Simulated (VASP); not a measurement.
Write the native input for VASP 6.6.1 that does the following.

- Task: single point
- Functional: PBEsol
- Dispersion: D4
- Potentials or basis: VASP PAW PBE potentials, release 64 (B, P)
- Cutoff: 420 eV
- k mesh: 12 × 12 × 1
- Occupations: gaussian, width 0.04 eV
- Spin: no spin polarisation
- Dipole correction: yes
- Further INCAR settings: ALGO = Normal; EDIFF = 1e-06; NBANDS = 11; NELMDL = -8

The structure of BP lies in POSCAR:

```
BP
1.0
    3.1904863432      0.0000000000      0.0000000000
   -1.5952431716      2.7630422236      0.0000000000
    0.0000000000      0.0000000000     21.4000000000
B P
1 1
Direct
    0.3333333333      0.6666666667      0.6502911617
    0.0000000000      0.0000000000      0.6491252832
```

These files were run (other wordings do the same):

INCAR

```
SYSTEM = BP
PREC = Accurate ; ENCUT = 420
EDIFF = 1E-6 ; ISMEAR = 0
SIGMA = 0.04 ; LREAL = .False.
LASPH = .True. ; NELM = 120
ALGO = Normal ; ISIF = 2
LWAVE = .False. ; LCHARG = .False.
LDIPOL = .True. ; IDIPOL = 3
DIPOL = 0.5 0.5 0.650 ; GGA = PS
IVDW = 13 ; NBANDS = 11
GGA_COMPAT = .False. ; NELMDL = -8
```

KPOINTS

```
Automatic mesh
0
Gamma
  12 12 1
  0 0 0
```

Potentials or basis: VASP PAW PBE potentials, release 64 (B, P).

The run is started by

```console
$ cat potpaw_PBE.64/B/POTCAR potpaw_PBE.64/P/POTCAR > POTCAR
$ mpirun -np 1 vasp_std > vasp.out
```

Results of the run:

```
Largest force              : 0.065 eV/Å
Band gap on the k mesh     : 0.86 eV
Dispersion energy per atom : -0.070 eV
```

Caveat: the PAW data sets were made with another functional, which shifts forces and pressure a little.

It took 42 s on 1 thread of Intel Xeon 8481C, on a shared host, peak memory 0.27 GiB.
